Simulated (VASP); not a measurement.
# CdS: dielectric tensor with PBE

Crystal: CdS.

```
CELL_PARAMETERS angstrom
4.14530 0.00000 0.00000
-2.07265 3.58994 0.00000
0.00000 0.00000 6.75228
ATOMIC_POSITIONS crystal
Cd 0.33333 0.66667 0.99941
Cd 0.66667 0.33333 0.49941
S 0.33333 0.66667 0.37559
S 0.66667 0.33333 0.87559
```

```yaml
Program: VASP 6.6.1
Task: dielectric tensor
Functional: PBE
Potentials_or_basis: VASP PAW PBE potentials, release 64 (Cd, S)
Cutoff: 520 eV
k_mesh: 6 × 6 × 4
Occupations: gaussian, width 0.01 eV
Spin: no spin polarisation
Dipole_correction: no
Further_INCAR_settings: ALGO = Normal; EDIFF = 1e-08
```

```json
{"Band gap on the k mesh": "1.20 eV", "Electronic dielectric tensor (diagonal)": "6.69, 6.69, 6.60", "Born charges (mean of the diagonal)": "Cd +2.22; S -2.22 e"}
```

Levels at points of the mesh, in eV from the valence-band top:
```tsv
k point	band 14	band 15	band 16	band 17	band 18	band 19	band 20	band 21	band 22
(0.00, 0.00, 0.00)	-0.74	-0.74	-0.05	0.00	0.00	1.20	2.79	6.48	6.48
(0.50, 0.00, 0.00)	-3.49	-2.61	-1.84	-1.28	-0.74	3.70	3.89	5.10	6.37
(0.00, 0.00, 0.50)	-2.45	-0.38	-0.38	-0.38	-0.38	2.84	2.84	6.18	6.18
(0.50, 0.00, 0.50)	-4.09	-1.32	-1.32	-1.31	-1.31	3.48	3.48	5.37	5.37
```

Electronic dielectric tensor:
```
6.69 0.00 0.00
0.00 6.69 0.00
0.00 0.00 6.60
```

Born effective charge tensors (e):
atom 1, Cd
```
2.20 0.00 0.00
0.00 2.20 0.00
0.00 0.00 2.26
```
atom 2, Cd
```
2.20 0.00 0.00
0.00 2.20 0.00
0.00 0.00 2.26
```
atom 3, S
```
-2.20  0.00  0.00
 0.00 -2.20  0.00
 0.00  0.00 -2.26
```
atom 4, S
```
-2.20  0.00  0.00
 0.00 -2.20  0.00
 0.00  0.00 -2.26
```

It took 4.2 min on 1 thread of Intel(R) Xeon(R) 6975P-C (Granite Rapids) (shared host), peak memory 0.43 GiB.

Expect the measured gap to be larger: semilocal functionals such as PBE lack the derivative discontinuity.
